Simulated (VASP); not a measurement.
VN2: relaxation of shape and atoms at fixed volume with PBE

Crystal: VN2.

```
V N
1.0
    -2.11134    2.11134    2.42903
     2.11134   -2.11134    2.42903
     2.11134    2.11134   -2.42903
V N
2 4
Direct
  0.25000 0.25000 0.00000
  0.75000 0.75000 0.00000
  0.11432 0.61432 0.72864
  0.61432 0.88568 0.50000
  0.88568 0.38568 0.27136
  0.38568 0.11432 0.50000
```

```yaml
Program: VASP 6.6.1
Task: relaxation of shape and atoms at fixed volume
Functional: PBE
Potentials_or_basis: VASP PAW PBE potentials, release 64 (V_sv, N)
Cutoff: 600 eV
k_mesh: 12 × 12 × 12
Occupations: gaussian, width 0.1 eV
Spin: no spin polarisation
Dipole_correction: no
Further_INCAR_settings: ALGO = Fast; EDIFF = 1e-06; IBRION = 2; EDIFFG = -0.01; NSW = 50; ISIF = 4
```

```
Energy gained by relaxing    : 0.5 meV/atom
Ionic steps                  : 5
Pressure after relaxing      : 22.7 GPa
Largest force after relaxing : 0.004 eV/Å
Band gap on the k mesh       : zero (bands 23 and 24 overlap by 0.42 eV)
```

Forces in eV/Å, atoms in the order of the input:
```
V    0.000  0.000  0.000
V    0.000  0.000  0.000
N    0.003  0.003  0.000
N   -0.003  0.003  0.000
N   -0.003 -0.003  0.000
N    0.003 -0.003  0.000
```

The path:
| step | energy change (eV) | largest force (eV/Å) | pressure (GPa) | volume (Å³) |
| --- | --- | --- | --- | --- |
| 1 | 0.0000 | 0.2889 | 23.27 | 43.31 |
| 2 | 0.0058 | 0.4752 | 21.77 | 43.31 |
| 3 | -0.0031 | 0.0062 | 22.62 | 43.31 |
| 4 | -0.0031 | 0.0006 | 22.72 | 43.31 |
| 5 | -0.0032 | 0.0044 | 22.72 | 43.31 |

Final structure:
```cif
data_structure
_symmetry_space_group_name_H-M 'P 1'
_symmetry_Int_Tables_number 1
_cell_length_a 3.8486
_cell_length_b 3.8486
_cell_length_c 3.8486
_cell_angle_alpha 113.405
_cell_angle_beta 113.405
_cell_angle_gamma 101.862
_cell_volume 43.31
loop_
_atom_site_label
_atom_site_type_symbol
_atom_site_fract_x
_atom_site_fract_y
_atom_site_fract_z
_atom_site_occupancy
V1 V 0.25000 0.25000 0.00000 1
V2 V 0.75000 0.75000 0.00000 1
N1 N 0.11513 0.61513 0.73026 1
N2 N 0.61513 0.88487 0.50000 1
N3 N 0.88487 0.38487 0.26974 1
N4 N 0.38487 0.11513 0.50000 1
```

Levels at points of the mesh, in eV from the Fermi level:
```csv
k point,band 19,band 20,band 21,band 22,band 23,band 24,band 25,band 26,band 27
"(0.00, 0.00, 0.00)",-3.42,-3.21,-2.95,-2.81,-2.81,0.81,1.02,1.02,1.53
"(0.50, 0.00, 0.00)",-3.65,-3.65,-3.44,-3.44,0.15,0.15,0.81,0.81,1.17
"(0.50, 0.50, 0.00)",-5.35,-4.83,-3.05,-2.84,-1.51,0.01,0.90,1.19,2.06
"(0.50, 0.50, 0.50)",-5.01,-2.27,-2.27,-0.37,-0.28,-0.07,-0.02,0.00,2.01
```

Run time: 14 min on 1 thread of Oxide Virtual Turin-like Processor (shared host), peak memory 0.3 GiB.

Caveat: the run has no spin polarisation. With open d or f shells a metallic result of PBE can be an artefact of self-interaction; +U or a hybrid may open a gap.
